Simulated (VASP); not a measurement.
# Y2GeS4 (I-42m) in VASP: single point with PBE

Aim: the single point of Y2GeS4 with PBE.

Everything below comes from runs of VASP 6.6.1. Logs are shortened: lines on timing, memory, paths and dates and some standing lists are left out, and cuts for length are marked.

## (1) The cell of the first run

Symmetry: I-42m, No. 121, tetragonal system. Conventional cell: a = 6.033 Å, b = 6.033 Å, c = 11.920 Å, α = 90.00°, β = 90.00°, γ = 90.00°. Y (site symmetry -4) has 4 S at 2.61 Å within 3.4 Å. Within 3.4 Å of Ge (site symmetry -42m) lie 4 S at 2.60 Å. Within 3.4 Å of S (site symmetry m) lie 1 Ge at 2.60 Å and 2 Y at 2.61 Å.

The cell was generated, and may not be a known phase.

## (2) Single point, PBE

File INCAR:

```
  PREC = Accurate
  ENCUT = 500
  EDIFF = 1E-6
  ISMEAR = 0
  SIGMA = 0.15
  LREAL = False
  LASPH = True
  NELM = 120
  ALGO = Normal
  ISIF = 2
  LWAVE = False
  LCHARG = False
  GGA = PE
  NBANDS = 39
  GGA_COMPAT = False
```

File KPOINTS:

```
Automatic mesh
0
Gamma
  3 3 3
```

File POSCAR:

```
Y2GeS4
1.0
   -3.0163031885      3.0163031885      5.9598271797
    3.0163031885     -3.0163031885      5.9598271797
    3.0163031885      3.0163031885     -5.9598271797
Y Ge S
2 1 4
Direct
    0.2500000000      0.7500000000      0.5000000000
    0.7500000000      0.2500000000      0.5000000000
    0.5000000000      0.5000000000      0.0000000000
    0.1257585850      0.6252361215      0.0000000000
    0.8742414150      0.8742414150      0.4994775364
    0.6252361215      0.1257585850      0.0000000000
    0.3747638785      0.3747638785      0.5005224636
```

Potentials or basis: VASP PAW PBE potentials, release 64 (Y_sv, Ge_d, S).

The run is started by

```bash
$ cat potpaw_PBE.64/Y_sv/POTCAR potpaw_PBE.64/Ge_d/POTCAR potpaw_PBE.64/S/POTCAR > POTCAR
$ mpirun -np 1 vasp_std > vasp.out
```

OUTCAR:

```text
PREC = Accurate
   ENCUT = 500
   EDIFF = 1E-6
   ISMEAR = 0
   LREAL = False
   LASPH = True
   NELM = 120
   ISIF = 2
   GGA = PE

 ion  position               nearest neighbor table
   1  0.250  0.750  0.500-   5 2.61   6 2.61   4 2.61   7 2.61   2 4.27   2 4.27   2 4.27   2 4.27

   2  0.750  0.250  0.500-   5 2.61   4 2.61   6 2.61   7 2.61   1 4.27   1 4.27   1 4.27   1 4.27

   3  0.500  0.500  0.000-   7 2.60   5 2.60   6 2.60   4 2.60
   4  0.126  0.625  0.000-   3 2.60   1 2.61   2 2.61
   5  0.874  0.874  0.499-   3 2.60   2 2.61   1 2.61
   6  0.625  0.126  0.000-   3 2.60   2 2.61   1 2.61
   7  0.375  0.375  0.501-   3 2.60   2 2.61   1 2.61

  LATTYP: Found a body centered tetragonal cell.
 ALAT       =     6.0326063770
 C/A-ratio  =     1.9758713920

  Lattice vectors:

 A1 = (  -3.0163031885,   3.0163031885,   5.9598271797)
 A2 = (   3.0163031885,  -3.0163031885,   5.9598271797)
 A3 = (   3.0163031885,   3.0163031885,  -5.9598271797)

Analysis of symmetry for initial positions (statically):
=====================================================================
 Subroutine PRICEL returns:
 Original cell was already a primitive cell.

 Routine SETGRP: Setting up the symmetry group for a
 body centered tetragonal supercell.

 Subroutine GETGRP returns: Found  8 space group operations
 (whereof  8 operations were pure point group operations)
 out of a pool of 16 trial point group operations.

The static configuration has the point symmetry D_2d.

Analysis of symmetry for dynamics (positions and initial velocities):
=====================================================================
 Subroutine PRICEL returns:
 Original cell was already a primitive cell.

 Routine SETGRP: Setting up the symmetry group for a
 body centered tetragonal supercell.

 Subroutine GETGRP returns: Found  8 space group operations
 (whereof  8 operations were pure point group operations)
 out of a pool of 16 trial point group operations.

The dynamic configuration has the point symmetry D_2d.

 Subroutine INISYM returns: Found  8 space group operations
 (whereof  8 operations are pure point group operations),
 and found     1 'primitive' translations

----------------------------------------------------------------------------------------

                                     Primitive cell

  volume of cell :     216.8921

  direct lattice vectors                    reciprocal lattice vectors
    -3.016303188  3.016303188  5.959827180     0.000000000  0.165765829  0.083895050
     3.016303188 -3.016303188  5.959827180     0.165765829  0.000000000  0.083895050
     3.016303188  3.016303188 -5.959827180     0.165765829  0.165765829  0.000000000

  length of vectors
     7.329100208  7.329100208  7.329100208     0.185786678  0.185786678  0.234428284

  position of ions in fractional coordinates (direct lattice)
     0.250000000  0.750000000  0.500000000
     0.750000000  0.250000000  0.500000000
     0.500000000  0.500000000  0.000000000
     0.125758585  0.625236122  0.000000000
     0.874241415  0.874241415  0.499477536
     0.625236122  0.125758585  0.000000000
     0.374763878  0.374763878  0.500522464

  ion indices of the primitive-cell ions
   primitive index   ion index
                 1           1
                 2           2
                 3           3
                 4           4
                 5           5
                 6           6
                 7           7

----------------------------------------------------------------------------------------

 KPOINTS: Automatic mesh

Automatic generation of k-mesh.
 Grid dimensions read from file:
 generate k-points for:    3    3    3

 Generating k-lattice:

  Cartesian coordinates                     Fractional coordinates (reciprocal lattice)
     0.000000000  0.055255276  0.027965017     0.333333333 -0.000000000  0.000000000
     0.055255276  0.000000000  0.027965017    -0.000000000  0.333333333  0.000000000
     0.055255276  0.055255276  0.000000000     0.000000000  0.000000000  0.333333333

  Length of vectors
     0.061928893  0.061928893  0.078142761

  Shift w.r.t. Gamma in fractional coordinates (k-lattice)
     0.000000000  0.000000000  0.000000000

 Subroutine IBZKPT returns following result:
 ===========================================

 Found      6 irreducible k-points:

 Following reciprocal coordinates:
            Coordinates               Weight
  0.000000  0.000000  0.000000      1.000000
  0.333333  0.000000 -0.000000      8.000000
  0.333333  0.333333 -0.000000      8.000000
 -0.333333  0.333333  0.000000      4.000000
 -0.333333  0.333333  0.333333      4.000000
 -0.333333 -0.333333  0.333333      2.000000
   k-points           NKPTS =      6   k-points in BZ     NKDIM =      6   number of bands    NBANDS=     39
   number of dos      NEDOS =    301   number of ions     NIONS =      7
   total plane-waves  NPLWV = 157464
   dimension x,y,z NGX =    54 NGY =   54 NGZ =   54
   dimension x,y,z NGXF=   108 NGYF=  108 NGZF=  108
   ions per type =               2   1   4
   NGX,Y,Z   is equivalent  to a cutoff of  12.25, 12.25, 12.25 a.u.
   NGXF,Y,Z  is equivalent  to a cutoff of  24.50, 24.50, 24.50 a.u.
 SYSTEM =  unknown system
   PREC   = accura    normal or accurate (medium, high low for compatibility)
   ISTART =      0    job   : 0-new  1-cont  2-samecut
   ICHARG =      2    charge: 1-file 2-atom 10-const
   ISPIN  =      1    spin polarized calculation?
   LNONCOLLINEAR =      F non collinear calculations
   LSORBIT =      F    spin-orbit coupling
   LASPH  =      T    aspherical Exc in radial PAW
   ENCUT  =  500.0 eV  36.75 Ry    6.06 a.u.  13.36 13.36 13.36*2*pi/ulx,y,z
   NELM   =    120;   NELMIN=  2; NELMDL= -5     # of ELM steps
   EDIFF  = 0.1E-05   stopping-criterion for ELM
   LREAL  =      F    real-space projection
   EDIFFG = 0.1E-04   stopping-criterion for IOM
   NSW    =      0    number of steps for IOM
   IBRION =     -1    ionic relax: 0-MD 1-quasi-New 2-CG
   NFREE  =      0    steps in history (QN), initial steepest desc. (CG)
   ISIF   =      2    stress and relaxation
   ISYM   =      2    0-nonsym 1-usesym 2-fastsym
   POTIM  = 0.5000    time-step for ionic-motion
   TEBEG  =    0.0;   TEEND  =   0.0 temperature during run
   PSTRESS=    0.0 pullay stress
   NELECT =      60.0000    total number of electrons
   NUPDOWN=      -1.0000    fix difference up-down
   EMIN   =  10.00;   EMAX   =-10.00  energy-range for DOS
   EFERMI =   0.00;   METHOD = LEGACY
   ISMEAR =     0;   SIGMA  =   0.15  broadening in eV -4-tet -1-fermi 0-gaus
   EFERMI_NEDOS =   21; number of points for ismear=-14 and -15
   IALGO  =     38    algorithm
   IMIX   =      4    mixing-type and parameters
     AMIX     =   0.40;   BMIX     =  1.00
     AMIX_MAG =   1.60;   BMIX_MAG =  1.00
  volume/ion in A,a.u.               =      30.98       209.09
  Fermi-wavevector in a.u.,A,eV,Ry     =   1.066704  2.015779 15.481498  1.137858
  Thomas-Fermi vector in A             =   2.202297
   LORBIT       =      0    0 simple, 1 ext, 2 COOP (PROOUT), +10 PAW based schemes
   GGA     = PE    functional components
   LHFCALC =     F    Hartree Fock is set to
   AEXX    =    0.0000 exact exchange contribution
   IVDW    =     0    specifies the selected vdW correction
   LEPSILON=     F    determine dielectric tensor
   LRPA    =     F    only Hartree local field effects (RPA)
 non-spin polarized calculation
 Gauss-broadening in eV      SIGMA  =   0.15
  energy-cutoff  :      500.00
  volume of cell :      216.89
 maximum number of plane-waves:      5514
 NGX is ok and might be reduce to    54

 number of electron      59.9999995 magnetization

 Free energy of the ion-electron system (eV)
  ---------------------------------------------------
  ext. energy  EPLUGINS =         0.00000000
  ---------------------------------------------------
  free energy    TOTEN  =       -42.57274938 eV

  energy without entropy =      -42.57274938  energy(sigma->0) =      -42.57274938

 E-fermi :   2.4146     XC(G=0):  -8.0859

 val. band max:        1.7174954907   @ k =  -0.3333   0.3333   0.0000
 cond. band min:       3.4109553399   @ k =  -0.3333  -0.3333   0.3333
 fundamental gap:      1.6934598492
 Fermi energy:         2.4146027022

 k-point     1 :       0.0000    0.0000    0.0000
  band No.  band energies     occupation
      1     -40.6542      2.00000
      2     -40.6487      2.00000
      3     -22.7242      2.00000
      4     -22.7176      2.00000
      5     -22.7176      2.00000
      6     -22.7163      2.00000
[... 31 lines left out ...]
     38       5.4455      0.00000
     39       5.5744      0.00000

 k-point     2 :       0.3333    0.0000   -0.0000
  band No.  band energies     occupation
      1     -40.6528      2.00000
      2     -40.6501      2.00000
      3     -22.7242      2.00000
      4     -22.7176      2.00000
      5     -22.7176      2.00000
      6     -22.7162      2.00000
[... 31 lines left out ...]
     38       5.6510      0.00000
     39       6.0615      0.00000

 k-point     3 :       0.3333    0.3333   -0.0000
  band No.  band energies     occupation
      1     -40.6521      2.00000
      2     -40.6508      2.00000
      3     -22.7242      2.00000
      4     -22.7176      2.00000
      5     -22.7176      2.00000
      6     -22.7162      2.00000
[... 31 lines left out ...]
     38       5.4541      0.00000
     39       6.0595      0.00000

 k-point     4 :      -0.3333    0.3333    0.0000
  band No.  band energies     occupation
      1     -40.6521      2.00000
      2     -40.6508      2.00000
      3     -22.7242      2.00000
      4     -22.7176      2.00000
      5     -22.7176      2.00000
      6     -22.7162      2.00000
[... 31 lines left out ...]
     38       5.6432      0.00000
     39       5.7849      0.00000

 k-point     5 :      -0.3333    0.3333    0.3333
  band No.  band energies     occupation
      1     -40.6528      2.00000
      2     -40.6501      2.00000
      3     -22.7242      2.00000
      4     -22.7176      2.00000
      5     -22.7176      2.00000
      6     -22.7162      2.00000
[... 31 lines left out ...]
     38       5.4836      0.00000
     39       6.2500      0.00000

 k-point     6 :      -0.3333   -0.3333    0.3333
  band No.  band energies     occupation
      1     -40.6542      2.00000
      2     -40.6487      2.00000
      3     -22.7242      2.00000
      4     -22.7176      2.00000
      5     -22.7176      2.00000
      6     -22.7162      2.00000
[... 31 lines left out ...]
     38       5.5425      0.00000
     39       5.5428      0.00000

------------------------ aborting loop because EDIFF is reached ----------------------------------------

  FORCE on cell =-STRESS in cart. coord.  units (eV):
  Direction    XX          YY          ZZ          XY          YZ          ZX
  --------------------------------------------------------------------------------------
  -------------------------------------------------------------------------------------
  Total        0.9628081      0.9628081      0.6317729      0.0000000     -0.0000000      0.0000000
  in kB        7.1122443      7.1122443      4.6668937      0.0000000     -0.0000000      0.0000000
  external PRESSURE =       6.2971275 kB  Pullay stress =       0.0000000 kB

 VOLUME and BASIS-vectors are now :
 -----------------------------------------------------------------------------
  energy-cutoff  :      500.00
  volume of cell :      216.89
      direct lattice vectors                 reciprocal lattice vectors
    -3.016303188  3.016303188  5.959827180     0.000000000  0.165765829  0.083895050
     3.016303188 -3.016303188  5.959827180     0.165765829  0.000000000  0.083895050
     3.016303188  3.016303188 -5.959827180     0.165765829  0.165765829  0.000000000

 POSITION                                       TOTAL-FORCE (eV/Angst)
 -----------------------------------------------------------------------------------
      3.01630      0.00000      2.97991         0.000000     -0.000000     -0.000000
      0.00000      3.01630      2.97991         0.000000     -0.000000     -0.000000
      0.00000      0.00000      5.95983         0.000000     -0.000000     -0.000000
      1.50658     -1.50658      4.47580        -0.029199      0.029199      0.031700
      1.50658      1.50658      7.44386        -0.029199     -0.029199     -0.031700
     -1.50658      1.50658      4.47580         0.029199     -0.029199      0.031700
      1.50973      1.50973      1.48403         0.029199      0.029199     -0.031700
 -----------------------------------------------------------------------------------
    total drift:                               -0.000001     -0.000001     -0.000002

  FREE ENERGIE OF THE ION-ELECTRON SYSTEM (eV)
  ---------------------------------------------------
  free  energy   TOTEN  =       -42.5727493830 eV

  energy  without entropy=      -42.5727493830  energy(sigma->0) =      -42.57274938
```

It took 2.1 min on 1 thread of Intel Xeon 8481C, shared host; peak memory 0.43 GiB.

What came out:

- Free energy: -42.5727 eV
- Pressure: 0.6 GPa
- Largest force: 0.052 eV/Å
- Band gap on the k mesh: 1.69 eV (least direct gap 1.84 eV)

Forces in eV/Å, atoms in the order of the input:
```
Y    0.000  0.000  0.000
Y    0.000  0.000  0.000
Ge   0.000  0.000  0.000
S   -0.029  0.029  0.032
S   -0.029 -0.029 -0.032
S    0.029 -0.029  0.032
S    0.029  0.029 -0.032
```

A k mesh can miss the band edges.
